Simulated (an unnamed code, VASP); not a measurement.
BaTe: VASP beside the unnamed code

INCAR

```
SYSTEM = BaTe
PREC = Accurate
ENCUT = 520
EDIFF = 1E-7
ISMEAR = -1
SIGMA = 0.02
LREAL = .FALSE.
LASPH = .TRUE.
NELM = 60
ALGO = Normal
ISIF = 2
LWAVE = .FALSE.
LCHARG = .FALSE.
GGA = PE
NBANDS = 24
```

The input KPOINTS:

```
regular mesh
0
G
  6 6 4
  0 0 0
```

POSCAR

```
BaTe
1.0
    4.8953715718      0.0000000000      0.0000000000
   -2.4476857859      4.2395161422      0.0000000000
    0.0000000000      0.0000000000      8.5840689438
Ba Te
2 2
Direct
    0.0000000000      0.0000000000      0.0000000000
    0.0000000000      0.0000000000      0.5000000000
    0.3333333333      0.6666666667      0.2500000000
    0.6666666667      0.3333333333      0.7500000000
```

Input for the unnamed code:

```yaml
crystal:
  lattice:
    - [4.8953715718, 0.0, 0.0]
    - [-2.4476857859, 4.2395161422, 0.0]
    - [0.0, 0.0, 8.5840689438]
  atoms:
    - { symbol: Ba, position: [0.0, 0.0, 0.0] }
    - { symbol: Ba, position: [0.0, 0.0, 0.5] }
    - { symbol: Te, position: [0.3333333333, 0.6666666667, 0.25] }
    - { symbol: Te, position: [0.6666666667, 0.3333333333, 0.75] }
kpoints:
  mp_grid: { grid: [6, 6, 4] }
  band_path:
    path:
      - [[0.0, 0.0, 0.0], [0.5, 1.42706105243e-17, -1.377703577368e-20], [0.3333333333333, 0.3333333333333, -2.755407154737e-20], [0.0, 0.0, 0.0], [-1.933502573286e-52, -3.16275248239e-37, 0.5], [0.5, 1.426725149672e-17, 0.5], [0.3333333333333, 0.3333333333333, 0.5], [-1.933502573286e-52, -3.16275248239e-37, 0.5]]
      - [[0.5, 1.426725149672e-17, 0.5], [0.5, 1.42706105243e-17, -1.377703577368e-20]]
      - [[0.3333333333333, 0.3333333333333, 0.5], [0.3333333333333, 0.3333333333333, -2.755407154737e-20]]
    npoints: 10
hamiltonian:
  xc: pbe
scf:
  occupations: { method: fermi_dirac, width: 0.02 }
  n_extra_bands: 5
output:
  forces: true
  stress: true
  eigenvalues: true
```

Alike in both runs: task single point; functional PBE; k mesh 6 × 6 × 4; occupations fermi-dirac, width 0.02 eV; no spin polarisation.

|  | VASP | unnamed code |
| --- | --- | --- |
| version | VASP 6.6.1 | unnamed code |
| potentials or method | VASP PAW PBE potentials, release 64 (Ba_sv, Te) | plane waves, PAW |
| plane-wave cutoff (eV) | 520 | 420 |
| valence electrons in the cell | 32 | 52 |

```csv
,VASP,unnamed code,unnamed code less VASP
gap on the k mesh at the Fermi level (eV),1.67,1.75,+0.080
pressure (GPa),0.4,0.1,-0.32
"traceless stress, the component that is largest in VASP (GPa)",0.06,0.02,-0.039
```

VASP's potentials hold 32 valence electrons a cell and the unnamed code's 52, so a difference there can come from the potentials and not from the codes.

Spin-orbit coupling is off throughout.

Run times:

|  | VASP | unnamed code |
| --- | --- | --- |
| wall time | not given | 12 s |
| run on | 1 core | 2 threads |
| processor | Intel Xeon 6975P-C (Granite Rapids) | Intel Xeon at 2.7 GHz |
| launch command | `mpirun -np 1 vasp_std > vasp.out` | `dft run input.yaml --threads 2 --pin off --max-ram 2211MiB --backend cpu --events-out ev --progress --plain --runs-dir out` |

Each run was timed once on a host shared with other jobs, which can slow it. A time includes anything else that the run computed. The unnamed code was a development build.
